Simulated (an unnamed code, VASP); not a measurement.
# TaTl3Ag3 in VASP and in the unnamed code

Contents of INCAR:

```
PREC     = Accurate       # precision mode
ENCUT    = 600            # plane-wave cutoff, eV
EDIFF    = 1E-6           # SCF threshold, eV
ISMEAR   = 0              # smearing method
SIGMA    = 0.2            # smearing width, eV
LREAL    = False          # projectors in reciprocal space
LASPH    = True           # aspherical terms in the spheres
NELM     = 60             # most SCF steps
ALGO     = Fast           # electronic algorithm
ISIF     = 3              # what is computed and relaxed
LWAVE    = False          # write WAVECAR
LCHARG   = False          # write CHGCAR
GGA      = PE             # functional
IBRION   = 2              # ionic algorithm
NSW      = 36             # ionic steps
EDIFFG   = -0.08          # ionic threshold
```

Contents of KPOINTS:

```
regular mesh
0
Gamma
  4 4 2
```

Contents of POSCAR:

```
TaTl3Ag3
1.0
    4.8024360600      0.0000000000      0.0000000000
   -2.4012180300      4.1590316300      0.0000000000
    0.0000000000      0.0000000000     10.8192614200
Ta Tl Ag
1 3 3
Direct
    0.0000000000      0.0000000000      0.0000000000
    0.0000000000      0.0000000000      0.2249105300
    0.0000000000      0.0000000000      0.7750894700
    0.0000000000      0.0000000000      0.5000000000
    0.5000000000      0.0000000000      0.5000000000
    0.0000000000      0.5000000000      0.5000000000
    0.5000000000      0.5000000000      0.5000000000
```

Input for the unnamed code:

```yaml
crystal:
  lattice:
    - [4.80243606, 0.0, 0.0]
    - [-2.40121803, 4.15903163, 0.0]
    - [0.0, 0.0, 10.81926142]
  atoms:
    - { symbol: Ta, position: [0.0, 0.0, 0.0] }
    - { symbol: Tl, position: [0.0, 0.0, 0.22491053] }
    - { symbol: Tl, position: [0.0, 0.0, 0.77508947] }
    - { symbol: Tl, position: [0.0, 0.0, 0.5] }
    - { symbol: Ag, position: [0.5, 0.0, 0.5] }
    - { symbol: Ag, position: [0.0, 0.5, 0.5] }
    - { symbol: Ag, position: [0.5, 0.5, 0.5] }
basis:
  ecutwfc: 420
kpoints:
  mp_grid: { grid: [4, 4, 2] }
hamiltonian:
  xc: pbe
scf:
  occupations: { method: gaussian, width: 0.2 }
  lower_state_search: "off"
output:
  forces: true
  stress: true
  eigenvalues: true
relax:
  adjacent_minimum: "off"
  f_tol: 0.08
  max_steps: 16
  cell: { stress_tol: 0.8 }
```

Alike in both runs: task relaxation of cell and atoms; functional PBE; k mesh 4 × 4 × 2; occupations gaussian, width 0.2 eV; no spin polarisation.

|  | VASP | unnamed code |
| --- | --- | --- |
| version | VASP 6.6.1 | unnamed code |
| potentials or method | VASP PAW PBE potentials, release 64 (Ta_pv, Tl_d, Ag), cutoff 600 eV | scalar-relativistic, plane waves, PAW |
| valence electrons in the cell | 83 | 109 |

```csv
,VASP,unnamed code,unnamed code less VASP
"gap on the k mesh at the Fermi level, each at its own relaxed structure (eV)",none,none,-
relaxed volume (Å³/atom),46.06,44.97,-1.087
relaxed cell length with the largest relative difference (Å),5.681,5.624,-0.0577
```

A gap of «none» marks a metal or a gap that the smearing closes. VASP's potentials hold 83 valence electrons a cell and the unnamed code's 109, so a difference there can come from the potentials and not from the codes.

The k mesh is coarse, so the values compare programs but aren't converged. Neither program's run includes spin-orbit coupling. Noted on VASP's run: the volume moved by over 15 %.

Time and hardware:

|  | VASP | unnamed code |
| --- | --- | --- |
| wall time | not given | 112 s |
| run on | 1 core | 1 thread |
| processor | Intel Xeon 6975P-C | Intel Xeon at 2.5 GHz (Skylake/Cascade Lake) |
| launch command | `mpirun -np 1 vasp_std > vasp.out` | `dft run input.yaml --threads 1 --pin off --max-ram 2560MiB --backend cpu --events-out ev --progress --plain --runs-dir out` |

Each run was timed once on a host shared with other jobs, which can slow it. The unnamed code's time covers its whole relaxation, of 6 steps. The unnamed code was a development build. These times show the scale of the cost.
